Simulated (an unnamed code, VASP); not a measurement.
# One calculation of Hf3Si2W, two programs

```
Hf Si W
1.0
     2.85719    1.64960    4.26540
    -2.85719    1.64960    4.26540
     0.00000   -3.29920    4.26540
Hf Si W
3 2 1
Direct
  0.00000 0.50000 0.00000
  0.50000 0.00000 0.00000
  0.00000 0.00000 0.50000
  0.63247 0.63247 0.63247
  0.36753 0.36753 0.36753
  0.00000 0.00000 0.00000
```

Change from the starting cell: species swapped into the Tb2Al3Pt type (R-3m, No. 166).

Alike in both runs: functional PBE; k mesh 12 × 12 × 12; occupations gaussian, width 0.1 eV; no spin polarisation.

The unnamed code relaxed the structure, and its values are those at the end. VASP's run is a single point on that final structure, the one shown.

|  | VASP | unnamed code |
| --- | --- | --- |
| version | VASP 6.6.1 | unnamed code |
| potentials or method | VASP PAW PBE potentials, release 64 (Hf_pv, Si, W_sv) | scalar-relativistic, plane waves, PAW |
| plane-wave cutoff (eV) | 500 | 420 |
| valence electrons in the cell | 52 | 100 |

The unnamed code gave:

```
gap on the k mesh at the Fermi level (eV) : none
pressure (GPa)                            : 0.0
```

Question: What did VASP give for the same quantities?

Answer: gap on the k mesh at the Fermi level (eV): none; pressure (GPa): -0.3.

A gap of «none» marks a metal or a gap that the smearing closes. VASP's potentials hold 52 valence electrons a cell and the unnamed code's 100, so a difference there can come from the potentials and not from the codes.

Neither program's run includes spin-orbit coupling.

Run times:

|  | unnamed code | VASP |
| --- | --- | --- |
| wall time | 13 min | not given |
| run on | 1 thread | 1 core |
| processor | Intel Xeon at 2.5 GHz (Skylake/Cascade Lake) | Intel Xeon Platinum 8488C (Sapphire Rapids) |
| launch command | `dft run input.yaml --threads 1 --pin off --max-ram 2560MiB --backend cpu --events-out ev --progress --plain --runs-dir out` | `mpirun -np 1 vasp_std > vasp.out` |

Each run was timed once on a shared host, so it is rough. The unnamed code's time covers its whole relaxation, of 4 steps. The unnamed code was a development build. These times show the scale of the cost.
